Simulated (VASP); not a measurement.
# KPd2Se2I (P4mm) in VASP: single point with PBE

Aim: the single point of KPd2Se2I with PBE.

All numbers are computed with VASP 6.6.1; they aren't measurements. Logs are shortened: lines on timing, memory, paths and dates and some standing lists are left out, and cuts for length are marked.

**1. The cell of the first run**

It takes space group P4mm (No. 99, tetragonal). Conventional cell: a = 4.698 Å, b = 4.698 Å, c = 7.671 Å, α = 90.00°, β = 90.00°, γ = 90.00°. Within 4.7 Å of K (site symmetry 4mm) lie 4 I at 3.47 Å and 6 Pd at 3.74 to 3.94 Å and 4 Se at 3.75 Å and 4 K at 4.70 Å. Within 3.3 Å of Pd (site symmetry 4mm) lie 4 Se at 2.49 Å. Within 3.4 Å of Pd (site symmetry 4mm) lie 4 Se at 2.59 Å and 1 I at 2.85 Å. Within 3.4 Å of Se (site symmetry 2mm) lie 4 Pd at 2.49 to 2.59 Å and 4 Se at 3.32 Å. I (site symmetry 4mm) has 1 Pd at 2.85 Å and 4 K at 3.47 Å within 3.8 Å.

The cell was generated, and may not be a known phase.

**2. Single point, PBE**

INCAR

```
SYSTEM = KPd2Se2I
PREC = Accurate
ENCUT = 500
EDIFF = 1E-6
ISMEAR = 0
SIGMA = 0.1
LREAL = .False.
LASPH = .True.
NELM = 120
ALGO = Normal
ISIF = 2
LWAVE = .False.
LCHARG = .False.
GGA = PE
NBANDS = 33
GGA_COMPAT = .False.
```

KPOINTS

```
regular mesh
0
Gamma
  4 4 2
  0 0 0
```

POSCAR

```
KPd2Se2I
1.0
    4.6980591827      0.0000000000      0.0000000000
    0.0000000000      4.6980591827      0.0000000000
    0.0000000000      0.0000000000      7.6706338166
K Pd Se I
1 2 2 1
Direct
    0.5000000000      0.5000000000      0.3923646329
    0.5000000000      0.5000000000      0.9053840599
    0.0000000000      0.0000000000      0.1534364418
    0.5000000000      0.0000000000      0.0121087776
    0.0000000000      0.5000000000      0.0121087776
    0.0000000000      0.0000000000      0.5245972801
```

Potentials or basis: VASP PAW PBE potentials, release 64 (K_sv, Pd, Se, I).

On the command line:

```bash
$ cat potpaw_PBE.64/K_sv/POTCAR potpaw_PBE.64/Pd/POTCAR potpaw_PBE.64/Se/POTCAR potpaw_PBE.64/I/POTCAR > POTCAR
$ mpirun -np 1 vasp_std > vasp.out
```

OUTCAR:

```text
SYSTEM = KPd2Se2I
   PREC = Accurate
   ENCUT = 500
   EDIFF = 1E-6
   ISMEAR = 0
   LREAL = .False.
   LASPH = .True.
   NELM = 120
   ISIF = 2
   GGA = PE

 ion  position               nearest neighbor table
   1  0.500  0.500  0.392-   6 3.47   6 3.47   6 3.47   6 3.47
   2  0.500  0.500  0.905-   4 2.49   5 2.49   4 2.49   5 2.49
   3  0.000  0.000  0.153-   4 2.59   5 2.59   5 2.59   4 2.59   6 2.85
   4  0.500  0.000  0.012-   2 2.49   2 2.49   3 2.59   3 2.59
   5  0.000  0.500  0.012-   2 2.49   2 2.49   3 2.59   3 2.59
   6  0.000  0.000  0.525-   3 2.85   1 3.47   1 3.47   1 3.47   1 3.47

  LATTYP: Found a simple tetragonal cell.
 ALAT       =     4.6980591827
 C/A-ratio  =     1.6327239650

  Lattice vectors:

 A1 = (   4.6980591827,   0.0000000000,   0.0000000000)
 A2 = (   0.0000000000,   4.6980591827,   0.0000000000)
 A3 = (   0.0000000000,   0.0000000000,   7.6706338166)

Analysis of symmetry for initial positions (statically):
=====================================================================
 Subroutine PRICEL returns:
 Original cell was already a primitive cell.

 Routine SETGRP: Setting up the symmetry group for a
 simple tetragonal supercell.

 Subroutine GETGRP returns: Found  8 space group operations
 (whereof  8 operations were pure point group operations)
 out of a pool of 16 trial point group operations.

The static configuration has the point symmetry C_4v.

Analysis of symmetry for dynamics (positions and initial velocities):
=====================================================================
 Subroutine PRICEL returns:
 Original cell was already a primitive cell.

 Routine SETGRP: Setting up the symmetry group for a
 simple tetragonal supercell.

 Subroutine GETGRP returns: Found  8 space group operations
 (whereof  8 operations were pure point group operations)
 out of a pool of 16 trial point group operations.

The dynamic configuration has the point symmetry C_4v.

 Subroutine INISYM returns: Found  8 space group operations
 (whereof  8 operations are pure point group operations),
 and found     1 'primitive' translations

----------------------------------------------------------------------------------------

                                     Primitive cell

  volume of cell :     169.3044

  direct lattice vectors                    reciprocal lattice vectors
     4.698059183  0.000000000  0.000000000     0.212853853  0.000000000  0.000000000
     0.000000000  4.698059183  0.000000000     0.000000000  0.212853853  0.000000000
     0.000000000  0.000000000  7.670633817     0.000000000  0.000000000  0.130367323

  length of vectors
     4.698059183  4.698059183  7.670633817     0.212853853  0.212853853  0.130367323

  position of ions in fractional coordinates (direct lattice)
     0.500000000  0.500000000  0.392364633
     0.500000000  0.500000000  0.905384060
     0.000000000  0.000000000  0.153436442
     0.500000000  0.000000000  0.012108778
     0.000000000  0.500000000  0.012108778
     0.000000000  0.000000000  0.524597280

  ion indices of the primitive-cell ions
   primitive index   ion index
                 1           1
                 2           2
                 3           3
                 4           4
                 5           5
                 6           6

----------------------------------------------------------------------------------------

 KPOINTS: regular mesh

Automatic generation of k-mesh.
 Grid dimensions read from file:
 generate k-points for:    4    4    2

 Generating k-lattice:

  Cartesian coordinates                     Fractional coordinates (reciprocal lattice)
     0.053213463  0.000000000  0.000000000     0.250000000  0.000000000  0.000000000
     0.000000000  0.053213463  0.000000000     0.000000000  0.250000000  0.000000000
     0.000000000  0.000000000  0.065183662     0.000000000  0.000000000  0.500000000

  Length of vectors
     0.053213463  0.053213463  0.065183662

  Shift w.r.t. Gamma in fractional coordinates (k-lattice)
     0.000000000  0.000000000  0.000000000

 Subroutine IBZKPT returns following result:
 ===========================================

 Found     12 irreducible k-points:

 Following reciprocal coordinates:
            Coordinates               Weight
  0.000000  0.000000  0.000000      1.000000
  0.250000  0.000000  0.000000      4.000000
  0.500000  0.000000  0.000000      2.000000
  0.250000  0.250000  0.000000      4.000000
  0.500000  0.250000  0.000000      4.000000
  0.500000  0.500000  0.000000      1.000000
  0.000000  0.000000  0.500000      1.000000
  0.250000  0.000000  0.500000      4.000000
  0.500000  0.000000  0.500000      2.000000
  0.250000  0.250000  0.500000      4.000000
  0.500000  0.250000  0.500000      4.000000
  0.500000  0.500000  0.500000      1.000000
   k-points           NKPTS =     12   k-points in BZ     NKDIM =     12   number of bands    NBANDS=     33
   number of dos      NEDOS =    301   number of ions     NIONS =      6
   total plane-waves  NPLWV =  72576
   dimension x,y,z NGX =    36 NGY =   36 NGZ =   56
   dimension x,y,z NGXF=    72 NGYF=   72 NGZF=  112
   ions per type =               1   2   2   1
   NGX,Y,Z   is equivalent  to a cutoff of  12.74, 12.74, 12.14 a.u.
   NGXF,Y,Z  is equivalent  to a cutoff of  25.48, 25.48, 24.27 a.u.
 SYSTEM =  KPd2Se2I
   PREC   = accura    normal or accurate (medium, high low for compatibility)
   ISTART =      0    job   : 0-new  1-cont  2-samecut
   ICHARG =      2    charge: 1-file 2-atom 10-const
   ISPIN  =      1    spin polarized calculation?
   LNONCOLLINEAR =      F non collinear calculations
   LSORBIT =      F    spin-orbit coupling
   LASPH  =      T    aspherical Exc in radial PAW
   ENCUT  =  500.0 eV  36.75 Ry    6.06 a.u.   8.57  8.57 13.99*2*pi/ulx,y,z
   NELM   =    120;   NELMIN=  2; NELMDL= -5     # of ELM steps
   EDIFF  = 0.1E-05   stopping-criterion for ELM
   LREAL  =      F    real-space projection
   EDIFFG = 0.1E-04   stopping-criterion for IOM
   NSW    =      0    number of steps for IOM
   IBRION =     -1    ionic relax: 0-MD 1-quasi-New 2-CG
   NFREE  =      0    steps in history (QN), initial steepest desc. (CG)
   ISIF   =      2    stress and relaxation
   ISYM   =      2    0-nonsym 1-usesym 2-fastsym
   POTIM  = 0.5000    time-step for ionic-motion
   TEBEG  =    0.0;   TEEND  =   0.0 temperature during run
   PSTRESS=    0.0 pullay stress
   NELECT =      48.0000    total number of electrons
   NUPDOWN=      -1.0000    fix difference up-down
   EMIN   =  10.00;   EMAX   =-10.00  energy-range for DOS
   EFERMI =   0.00;   METHOD = LEGACY
   ISMEAR =     0;   SIGMA  =   0.10  broadening in eV -4-tet -1-fermi 0-gaus
   EFERMI_NEDOS =   21; number of points for ismear=-14 and -15
   IALGO  =     38    algorithm
   IMIX   =      4    mixing-type and parameters
     AMIX     =   0.40;   BMIX     =  1.00
     AMIX_MAG =   1.60;   BMIX_MAG =  1.00
  volume/ion in A,a.u.               =      28.22       190.42
  Fermi-wavevector in a.u.,A,eV,Ry     =   1.075472  2.032348 15.737047  1.156640
  Thomas-Fermi vector in A             =   2.211330
   LORBIT       =      0    0 simple, 1 ext, 2 COOP (PROOUT), +10 PAW based schemes
   GGA     = PE    functional components
   LHFCALC =     F    Hartree Fock is set to
   AEXX    =    0.0000 exact exchange contribution
   IVDW    =     0    specifies the selected vdW correction
   LEPSILON=     F    determine dielectric tensor
   LRPA    =     F    only Hartree local field effects (RPA)
 non-spin polarized calculation
 Gauss-broadening in eV      SIGMA  =   0.10
  energy-cutoff  :      500.00
  volume of cell :      169.30
 maximum number of plane-waves:      4340
 NGX is ok and might be reduce to    36

 number of electron      48.0000006 magnetization

 Free energy of the ion-electron system (eV)
  ---------------------------------------------------
  ext. energy  EPLUGINS =         0.00000000
  ---------------------------------------------------
  free energy    TOTEN  =       -23.07684550 eV

  energy without entropy =      -23.05923905  energy(sigma->0) =      -23.06804227

 E-fermi :   3.2235     XC(G=0):  -8.9085

 val. band max:        3.2180548438   @ k =   0.5000   0.0000   0.5000
 cond. band min:       3.2521168033   @ k =   0.5000   0.0000   0.0000
 fundamental gap:      0.0340619595
 Fermi energy:         3.2234855208

 k-point     1 :       0.0000    0.0000    0.0000
  band No.  band energies     occupation
      1     -26.6897      2.00000
      2     -10.9554      2.00000
      3     -10.2104      2.00000
      4     -10.1808      2.00000
      5     -10.1808      2.00000
      6      -9.4034      2.00000
[... 25 lines left out ...]
     32       8.5203      0.00000
     33       9.2857      0.00000

 k-point     2 :       0.2500    0.0000    0.0000
  band No.  band energies     occupation
      1     -26.6889      2.00000
      2     -10.7305      2.00000
      3     -10.2734      2.00000
      4     -10.1762      2.00000
      5     -10.1734      2.00000
      6      -9.5854      2.00000
[... 25 lines left out ...]
     32       8.8275      0.00000
     33      10.0809      0.00000

 k-point     3 :       0.5000    0.0000    0.0000
  band No.  band energies     occupation
      1     -26.6880      2.00000
      2     -10.3785      2.00000
      3     -10.3103      2.00000
      4     -10.1716      2.00000
      5     -10.0607      2.00000
      6     -10.0261      2.00000
[... 25 lines left out ...]
     32       9.6123      0.00000
     33      10.0533      0.00000

 k-point     4 :       0.2500    0.2500    0.0000
  band No.  band energies     occupation
      1     -26.6881      2.00000
      2     -10.5431      2.00000
      3     -10.2580      2.00000
      4     -10.2116      2.00000
      5     -10.1531      2.00000
      6      -9.6714      2.00000
[... 25 lines left out ...]
     32       9.4834      0.00000
     33       9.5807      0.00000

 k-point     5 :       0.5000    0.2500    0.0000
  band No.  band energies     occupation
      1     -26.6872      2.00000
      2     -10.3162      2.00000
      3     -10.2644      2.00000
      4     -10.2059      2.00000
      5      -9.9862      2.00000
      6      -9.9632      2.00000
[... 25 lines left out ...]
     32       9.4725      0.00000
     33       9.9894      0.00000

 k-point     6 :       0.5000    0.5000    0.0000
  band No.  band energies     occupation
      1     -26.6865      2.00000
      2     -10.2517      2.00000
      3     -10.2517      2.00000
      4     -10.2160      2.00000
      5      -9.8951      2.00000
      6      -9.8951      2.00000
[... 25 lines left out ...]
     32       9.9239      0.00000
     33       9.9239      0.00000

 k-point     7 :       0.0000    0.0000    0.5000
  band No.  band energies     occupation
      1     -26.6897      2.00000
      2     -10.9598      2.00000
      3     -10.1971      2.00000
      4     -10.1808      2.00000
      5     -10.1808      2.00000
      6      -9.4034      2.00000
[... 25 lines left out ...]
     32       8.9906      0.00000
     33       8.9906      0.00000

 k-point     8 :       0.2500    0.0000    0.5000
  band No.  band energies     occupation
      1     -26.6889      2.00000
      2     -10.7333      2.00000
      3     -10.2724      2.00000
      4     -10.1762      2.00000
      5     -10.1668      2.00000
      6      -9.5862      2.00000
[... 25 lines left out ...]
     32       9.2993      0.00000
     33       9.4157      0.00000

 k-point     9 :       0.5000    0.0000    0.5000
  band No.  band energies     occupation
      1     -26.6880      2.00000
      2     -10.3650      2.00000
      3     -10.3224      2.00000
      4     -10.1716      2.00000
      5     -10.0481      2.00000
      6     -10.0405      2.00000
[... 25 lines left out ...]
     32       9.9732      0.00000
     33      10.1757      0.00000

 k-point    10 :       0.2500    0.2500    0.5000
  band No.  band energies     occupation
      1     -26.6881      2.00000
      2     -10.5439      2.00000
      3     -10.2597      2.00000
      4     -10.2108      2.00000
      5     -10.1487      2.00000
      6      -9.6724      2.00000
[... 25 lines left out ...]
     32       9.4592      0.00000
     33       9.5418      0.00000

 k-point    11 :       0.5000    0.2500    0.5000
  band No.  band energies     occupation
      1     -26.6872      2.00000
      2     -10.3083      2.00000
      3     -10.2699      2.00000
      4     -10.2049      2.00000
      5      -9.9822      2.00000
      6      -9.9715      2.00000
[... 25 lines left out ...]
     32      10.2635      0.00000
     33      10.5987      0.00000

 k-point    12 :       0.5000    0.5000    0.5000
  band No.  band energies     occupation
      1     -26.6865      2.00000
      2     -10.2492      2.00000
      3     -10.2492      2.00000
      4     -10.2172      2.00000
      5      -9.8981      2.00000
      6      -9.8981      2.00000
[... 25 lines left out ...]
     32      10.7285      0.00000
     33      11.0703      0.00000

------------------------ aborting loop because EDIFF is reached ----------------------------------------

  FORCE on cell =-STRESS in cart. coord.  units (eV):
  Direction    XX          YY          ZZ          XY          YZ          ZX
  --------------------------------------------------------------------------------------
  -------------------------------------------------------------------------------------
  Total        0.2401855      0.2401855      0.1903368      0.0000000      0.0000000     -0.0000000
  in kB        2.2729462      2.2729462      1.8012137      0.0000000      0.0000000     -0.0000000
  external PRESSURE =       2.1157020 kB  Pullay stress =       0.0000000 kB

 VOLUME and BASIS-vectors are now :
 -----------------------------------------------------------------------------
  energy-cutoff  :      500.00
  volume of cell :      169.30
      direct lattice vectors                 reciprocal lattice vectors
     4.698059183  0.000000000  0.000000000     0.212853853  0.000000000  0.000000000
     0.000000000  4.698059183  0.000000000     0.000000000  0.212853853  0.000000000
     0.000000000  0.000000000  7.670633817     0.000000000  0.000000000  0.130367323

 POSITION                                       TOTAL-FORCE (eV/Angst)
 -----------------------------------------------------------------------------------
      2.34903      2.34903      3.00969        -0.000000      0.000000      0.025061
      2.34903      2.34903      6.94487        -0.000000     -0.000000      0.098262
      0.00000      0.00000      1.17695         0.000000      0.000000     -0.275045
      2.34903      0.00000      0.09288        -0.000000      0.000000      0.074571
      0.00000      2.34903      0.09288         0.000000      0.000000      0.074571
      0.00000      0.00000      4.02399        -0.000000      0.000000      0.002581
 -----------------------------------------------------------------------------------
    total drift:                                0.000000      0.000000      0.000231

  FREE ENERGIE OF THE ION-ELECTRON SYSTEM (eV)
  ---------------------------------------------------
  free  energy   TOTEN  =       -23.0768455031 eV

  energy  without entropy=      -23.0592390465  energy(sigma->0) =      -23.06804227
```

It used 73 s of CPU time on 1 thread of Intel Xeon 8481C, on a shared host.

Results:

```yaml
Free_energy: -23.0768 eV
Pressure: 0.2 GPa
Largest_force: 0.275 eV/Å
Band_gap_on_the_k_mesh: zero (bands 24 and 25 overlap by 0.45 eV)
```

Forces on the atoms (eV/Å):
```
K    0.000  0.000  0.025
Pd   0.000  0.000  0.098
Pd   0.000  0.000 -0.275
Se   0.000  0.000  0.075
Se   0.000  0.000  0.075
I    0.000  0.000  0.003
```

Levels at points of the mesh, in eV from the Fermi level:
```
           k point  band 20  band 21  band 22  band 23  band 24  band 25  band 26  band 27  band 28  band 29
(0.00, 0.00, 0.00)    -1.39    -0.60    -0.60    -0.08     0.35     0.35     0.82     2.04     2.86     4.13
(0.50, 0.00, 0.00)    -1.59    -1.59    -1.22    -0.35    -0.10     0.03     0.33     3.86     4.39     5.31
(0.50, 0.50, 0.00)    -1.87    -1.76    -1.65    -1.65    -1.23     1.99     2.75     2.95     5.02     5.11
(0.00, 0.00, 0.50)    -1.39    -0.90    -0.90    -0.81     0.41     0.41     0.80     2.91     3.57     4.04
(0.50, 0.00, 0.50)    -1.66    -1.42    -0.89    -0.35    -0.04    -0.04    -0.01     3.33     4.74     5.23
(0.50, 0.50, 0.50)    -1.87    -1.75    -1.68    -1.68    -1.01     1.98     2.48     2.75     3.82     4.72
```

Caveat: the k points lie up to 0.41 Å⁻¹ apart; spin-orbit coupling is left out, which moves the levels of the heavy elements.

The gap in the log of VASP goes by the Fermi energy; the results here count the filled bands.